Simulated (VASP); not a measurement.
# InP (R-3m) in VASP: a series of runs, part 2 of 2

VASP 6.6.1. The steps go on from the part before.

### Step 3. Electric field gradients, PBE (equal xy, yz and zx shear strains of -1 %)

INCAR reads:

```
PREC = Accurate
ENCUT = 520
EDIFF = 1E-8
ISMEAR = -1
SIGMA = 0.03
LREAL = False
LASPH = True
NELM = 60
ALGO = Normal
ISIF = 2
LWAVE = False
LCHARG = False
GGA = PE
LEFG = True
NBANDS = 16
```

KPOINTS reads:

```
Automatic mesh
0
Gamma
  11 11 11
```

POSCAR reads:

```
InP
1.0
   -0.0285500000      2.8407250000      2.8407250000
    2.8407250000     -0.0285500000      2.8407250000
    2.8407250000      2.8407250000     -0.0285500000
In P
1 1
Direct
    0.0000000000      0.0000000000      0.0000000000
    0.5000000000      0.5000000000      0.5000000000
```

Potentials or basis: VASP PAW PBE potentials, release 64 (In_d, P).

The run is started by

```sh
$ cat potpaw_PBE.64/In_d/POTCAR potpaw_PBE.64/P/POTCAR > POTCAR
$ mpirun -np 1 vasp_std > vasp.out
```

OUTCAR:

```text
PREC = Accurate
   ENCUT = 520
   EDIFF = 1E-8
   ISMEAR = -1
   LREAL = False
   LASPH = True
   NELM = 60
   ISIF = 2
   GGA = PE

 ion  position               nearest neighbor table
   1  0.000  0.000  0.000-   2 2.86   2 2.86   2 2.86   2 2.86   2 2.86   2 2.86
   2  0.500  0.500  0.500-   1 2.86   1 2.86   1 2.86   1 2.86   1 2.86   1 2.86

  LATTYP: Found a trigonal (rhomboedric) cell.
 ALAT       =     4.0174932674
 COS(alpha) =     0.4899250057

  Lattice vectors:

 A1 = (  -0.0285500000,   2.8407250000,   2.8407250000)
 A2 = (   2.8407250000,  -0.0285500000,   2.8407250000)
 A3 = (   2.8407250000,   2.8407250000,  -0.0285500000)

Analysis of symmetry for initial positions (statically):
=====================================================================
 Subroutine PRICEL returns:
 Original cell was already a primitive cell.

 Routine SETGRP: Setting up the symmetry group for a
 trigonal (rhombohedral) supercell.

 Subroutine GETGRP returns: Found 12 space group operations
 (whereof 12 operations were pure point group operations)
 out of a pool of 12 trial point group operations.

The static configuration has the point symmetry D_3d.

Analysis of symmetry for dynamics (positions and initial velocities):
=====================================================================
 Subroutine PRICEL returns:
 Original cell was already a primitive cell.

 Routine SETGRP: Setting up the symmetry group for a
 trigonal (rhombohedral) supercell.

 Subroutine GETGRP returns: Found 12 space group operations
 (whereof 12 operations were pure point group operations)
 out of a pool of 12 trial point group operations.

The dynamic configuration has the point symmetry D_3d.

[... 150 lines left out ...]
 fundamental gap:      0.0299888958
 Fermi energy:         5.9429089179

 k-point     1 :       0.0000    0.0000    0.0000
  band No.  band energies     occupation
      1      -8.1578      2.00000
      2      -8.1578      2.00000
      3      -8.1429      2.00000
      4      -8.1421      2.00000
      5      -8.1421      2.00000
      6      -5.4074      2.00000
[... 433 lines left out ...]
      3      -8.1385      2.00000
      4      -8.1173      2.00000
      5      -8.1059      2.00000
      6      -4.4711      2.00000
[... 8 lines left out ...]
     15      15.6798      0.00000
     16      16.6225      0.00000

 [... further k-points ...]
[... 5 lines left out ...]
  --------------------------------------------------------------------------------------
  -------------------------------------------------------------------------------------
  Total       -1.5640790     -1.5640790     -1.5640790      0.0809745      0.0809745      0.0809745
  in kB      -53.8460204    -53.8460204    -53.8460204      2.7876829      2.7876829      2.7876829
  external PRESSURE =     -53.8460204 kB  Pullay stress =       0.0000000 kB

 VOLUME and BASIS-vectors are now :
 -----------------------------------------------------------------------------
  energy-cutoff  :      520.00
  volume of cell :       46.54
      direct lattice vectors                 reciprocal lattice vectors
    -0.028550000  2.840725000  2.840725000    -0.173379947  0.175140150  0.175140150
     2.840725000 -0.028550000  2.840725000     0.175140150 -0.173379947  0.175140150
     2.840725000  2.840725000 -0.028550000     0.175140150  0.175140150 -0.173379947

 POSITION                                       TOTAL-FORCE (eV/Angst)
 -----------------------------------------------------------------------------------
      0.00000      0.00000      0.00000         0.000000      0.000000      0.000000
      2.82645      2.82645      2.82645         0.000000      0.000000     -0.000000
 -----------------------------------------------------------------------------------
    total drift:                               -0.000000      0.000000      0.000000

  FREE ENERGIE OF THE ION-ELECTRON SYSTEM (eV)
  ---------------------------------------------------
  free  energy   TOTEN  =        -7.8463037874 eV

  energy  without entropy=       -7.8437321447  energy(sigma->0) =       -7.84501797

 Electric field gradients (V/A^2)
---------------------------------------------------------------------
 ion       V_xx      V_yy      V_zz      V_xy      V_xz      V_yz
---------------------------------------------------------------------
   1      -0.000    -0.000    -0.000     1.993     1.993     1.993
   2       0.000     0.000    -0.000     0.025     0.025     0.025
---------------------------------------------------------------------

 Electric field gradients after diagonalization (V/A^2)
 (convention: |V_zz| > |V_xx| > |V_yy|)
----------------------------------------------------------------------
 ion       V_xx      V_yy      V_zz     asymmetry (V_yy - V_xx)/ V_zz
----------------------------------------------------------------------
   1      -1.993    -1.993     3.987       0.000
   2      -0.025    -0.025     0.051       0.000
----------------------------------------------------------------------

           NMR quadrupolar parameters

 Cq : quadrupolar parameter    Cq=e*Q*V_zz/h
 eta: asymmetry parameters     (V_yy - V_xx)/ V_zz
 Q  : nuclear electric quadrupole moment in mb (millibarn)
----------------------------------------------------------------------
 ion       Cq(MHz)       eta       Q (mb)
----------------------------------------------------------------------
   1       0.010       0.000       1.000
   2       0.000       0.000       1.000
----------------------------------------------------------------------
```

stdout:

```text
POSCAR found type information on POSCAR InP
 POSCAR found :  2 types and       2 ions
 scaLAPACK will be used
 LDA part: xc-table for (Slater+PW92), standard interpolation
 POSCAR, INCAR and KPOINTS ok, starting setup
 FFT: planning ... GRIDC
 FFT: planning ... GRID_SOFT
 FFT: planning ... GRID
 WAVECAR not read
 entering main loop
ion   1

ion   2
```

Run time: 60 s. Hardware: 1 thread of Intel Xeon 6975P-C (Granite Rapids), shared host; peak memory 0.24 GiB.

What came out:

```
Free energy                             : -7.8463 eV
Pressure                                : -5.4 GPa
Band gap on the k mesh                  : zero (bands 9 and 10 overlap by 2.26 eV)
Largest electric field gradient by atom : In +4.0; P +0.1 V/Å²
```

Stress tensor (GPa, compression positive):
```
-5.38  0.28  0.28
 0.28 -5.38  0.28
 0.28  0.28 -5.38
```

Levels at points of the mesh, in eV from the Fermi level:
```
           k point  band 6  band 7  band 8  band 9  band 10  band 11  band 12  band 13
(0.00, 0.00, 0.00)  -11.35   -0.25   -0.25   -0.16    -0.11     7.03     7.03     7.24
```

Electric field gradients, principal values (V/Å²):
| atom | least | middle | greatest (by size) |
| --- | --- | --- | --- |
| 1 In | -1.993 | -1.993 | 3.987 |
| 2 P | -0.025 | -0.025 | 0.051 |

Caveat: the cell differs from its parent crystal (equal xy, yz and zx shear strains of -1 %); the cell stands under tension; without QUAD_EFG the Cq values of the log hold for a quadrupole moment of 1 mb, not for the nuclei; spin-orbit coupling is left out, which moves the levels of the heavy elements.

### Step 4. Electric field gradients, PBE (equal xy, yz and zx shear strains of +2 %)

INCAR reads:

```
PREC = Accurate
ENCUT = 520
EDIFF = 1E-8
ISMEAR = -1
SIGMA = 0.03
LREAL = F
LASPH = T
NELM = 60
ALGO = Normal
ISIF = 2
LWAVE = F
LCHARG = F
GGA = PE
LEFG = T
NBANDS = 16
```

KPOINTS reads:

```
regular mesh
0
Gamma
  11 11 11
```

POSCAR reads:

```
InP
1.0
    0.0571000000      2.8835500000      2.8835500000
    2.8835500000      0.0571000000      2.8835500000
    2.8835500000      2.8835500000      0.0571000000
In P
1 1
Direct
    0.0000000000      0.0000000000      0.0000000000
    0.5000000000      0.5000000000      0.5000000000
```

Potentials or basis: VASP PAW PBE potentials, release 64 (In_d, P).

The run is started by

```sh
$ cat potpaw_PBE.64/In_d/POTCAR potpaw_PBE.64/P/POTCAR > POTCAR
$ mpirun -np 1 vasp_std > vasp.out
```

OUTCAR:

```text
PREC = Accurate
   ENCUT = 520
   EDIFF = 1E-8
   ISMEAR = -1
   LREAL = F
   LASPH = T
   NELM = 60
   ISIF = 2
   GGA = PE

 ion  position               nearest neighbor table
   1  0.000  0.000  0.000-   2 2.86   2 2.86   2 2.86   2 2.86   2 2.86   2 2.86
   2  0.500  0.500  0.500-   1 2.86   1 2.86   1 2.86   1 2.86   1 2.86   1 2.86

  LATTYP: Found a trigonal (rhomboedric) cell.
 ALAT       =     4.0783552586
 COS(alpha) =     0.5197000882

  Lattice vectors:

 A1 = (   0.0571000000,   2.8835500000,   2.8835500000)
 A2 = (   2.8835500000,   0.0571000000,   2.8835500000)
 A3 = (   2.8835500000,   2.8835500000,   0.0571000000)

Analysis of symmetry for initial positions (statically):
=====================================================================
 Subroutine PRICEL returns:
 Original cell was already a primitive cell.

 Routine SETGRP: Setting up the symmetry group for a
 trigonal (rhombohedral) supercell.

[... 644 lines left out ...]
      direct lattice vectors                 reciprocal lattice vectors
     0.057100000  2.883550000  2.883550000    -0.178634669  0.175166035  0.175166035
     2.883550000  0.057100000  2.883550000     0.175166035 -0.178634669  0.175166035
     2.883550000  2.883550000  0.057100000     0.175166035  0.175166035 -0.178634669

 POSITION                                       TOTAL-FORCE (eV/Angst)
 -----------------------------------------------------------------------------------
      0.00000      0.00000      0.00000         0.000000     -0.000000      0.000000
      2.91210      2.91210      2.91210        -0.000000      0.000000     -0.000000
 -----------------------------------------------------------------------------------
    total drift:                               -0.000000      0.000000      0.000000

  FREE ENERGIE OF THE ION-ELECTRON SYSTEM (eV)
  ---------------------------------------------------
  free  energy   TOTEN  =        -7.8427217214 eV

  energy  without entropy=       -7.8400585529  energy(sigma->0) =       -7.84139014

 Electric field gradients (V/A^2)
---------------------------------------------------------------------
 ion       V_xx      V_yy      V_zz      V_xy      V_xz      V_yz
---------------------------------------------------------------------
   1      -0.000     0.000    -0.000    -3.636    -3.636    -3.636
   2       0.000    -0.000     0.000     0.358     0.358     0.358
---------------------------------------------------------------------

 Electric field gradients after diagonalization (V/A^2)
 (convention: |V_zz| > |V_xx| > |V_yy|)
----------------------------------------------------------------------
 ion       V_xx      V_yy      V_zz     asymmetry (V_yy - V_xx)/ V_zz
----------------------------------------------------------------------
   1       3.636     3.636    -7.271       0.000
   2      -0.358    -0.358     0.717       0.000
----------------------------------------------------------------------

           NMR quadrupolar parameters

 Cq : quadrupolar parameter    Cq=e*Q*V_zz/h
 eta: asymmetry parameters     (V_yy - V_xx)/ V_zz
 Q  : nuclear electric quadrupole moment in mb (millibarn)
----------------------------------------------------------------------
 ion       Cq(MHz)       eta       Q (mb)
----------------------------------------------------------------------
   1      -0.018       0.000       1.000
   2       0.002       0.000       1.000
----------------------------------------------------------------------
```

stdout:

```text
POSCAR found type information on POSCAR InP
 POSCAR found :  2 types and       2 ions
 scaLAPACK will be used
 LDA part: xc-table for (Slater+PW92), standard interpolation
 POSCAR, INCAR and KPOINTS ok, starting setup
 FFT: planning ... GRIDC
 FFT: planning ... GRID_SOFT
 FFT: planning ... GRID
 WAVECAR not read
 entering main loop
ion   1

ion   2
```

Wall time 49 s (1 thread of Intel Xeon 6975P-C (Granite Rapids), shared host); peak memory 0.24 GiB.

What came out:

| Quantity | Value |
| --- | --- |
| Free energy | -7.8427 eV |
| Pressure | -5.4 GPa |
| Band gap on the k mesh | zero (bands 9 and 10 overlap by 2.23 eV) |
| Largest electric field gradient by atom | In -7.3; P +0.7 V/Å² |

Stress tensor (GPa, compression positive):
```
-5.36 -0.61 -0.61
-0.61 -5.36 -0.61
-0.61 -0.61 -5.36
```

Levels at points of the mesh, in eV from the Fermi level:
```
           k point  band 7  band 8  band 9  band 10  band 11  band 12
(0.00, 0.00, 0.00)   -0.40   -0.17   -0.11    -0.11     6.84     7.24
```

Electric field gradients, principal values (V/Å²):
| atom | least | middle | greatest (by size) |
| --- | --- | --- | --- |
| 1 In | 3.636 | 3.636 | -7.271 |
| 2 P | -0.358 | -0.358 | 0.717 |

Caveat: the cell differs from its parent crystal (equal xy, yz and zx shear strains of +2 %); the cell stands under tension; without QUAD_EFG the Cq values of the log hold for a quadrupole moment of 1 mb, not for the nuclei; spin-orbit coupling is left out, which moves the levels of the heavy elements.

### Step 5. Overview

```csv
cell,gap on the mesh (eV),pressure (GPa)
"a = 3.978 Å, angles 62.0°, 2 atoms",none,-5.3
"a = 4.017 Å, angles 60.7°, 2 atoms",none,-5.4
"a = 4.078 Å, angles 58.7°, 2 atoms",none,-5.4
```

Alike in all rows: task electric field gradients; level PBE; potentials or basis VASP PAW PBE potentials, release 64 (In_d, P); no spin polarisation; k mesh 11 × 11 × 11; cutoff (eV) 520; smearing fermi-dirac 0.03 eV.

Caveats: the cell stands under tension; spin-orbit coupling is left out, which moves the levels of the heavy elements.

Absolute energies hang on the potentials; compare differences alone.

The gap in the log of VASP goes by the Fermi energy; the results here count the filled bands.